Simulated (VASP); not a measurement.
Here is a VASP 6.6.1 calculation.

Contents of INCAR:

```
SYSTEM = BN
PREC = Accurate
ENCUT = 520
EDIFF = 1E-6
ISMEAR = 0
SIGMA = 0.02
LREAL = .FALSE.
LASPH = .TRUE.
NELM = 120
ALGO = Normal
ISIF = 2
LWAVE = .FALSE.
LCHARG = .TRUE.
LDIPOL = .TRUE.
IDIPOL = 3
DIPOL = 0.5 0.5 0.500
GGA = PE
IVDW = 12
LELF = .TRUE.
LVHAR = .TRUE.
LVACPOTAV = .TRUE.
NBANDS = 11
GGA_COMPAT = .FALSE.
NELMDL = -8
```

KPOINTS

```
regular mesh
0
G
  12 12 1
  0 0 0
```

File POSCAR:

```
BN
1.0
    2.5081782805      0.0000000000      0.0000000000
   -1.2540891402      2.1721461081      0.0000000000
    0.0000000000      0.0000000000     28.0000000000
B N
1 1
Direct
    0.3333333333      0.6666666667      0.5000000000
    0.6666666667      0.3333333333      0.5000000000
```

Potentials or basis: VASP PAW PBE potentials, release 64 (B, N).

The run is started by

```sh
$ cat potpaw_PBE.64/B/POTCAR potpaw_PBE.64/N/POTCAR > POTCAR
$ mpirun -np 1 vasp_std > vasp.out
```

(1) Estimate the band gap on the k mesh.

(2) Predict the dispersion energy per atom.

Answers

(1) 4.67 eV, direct.

(2) -0.077 eV.

The PBE+D3(BJ) single point behind this (2 atoms in its input) took 65 s of wall time on one MPI rank of Intel Xeon Platinum 8488C (Sapphire Rapids). The host was shared with other jobs, which can slow a run.
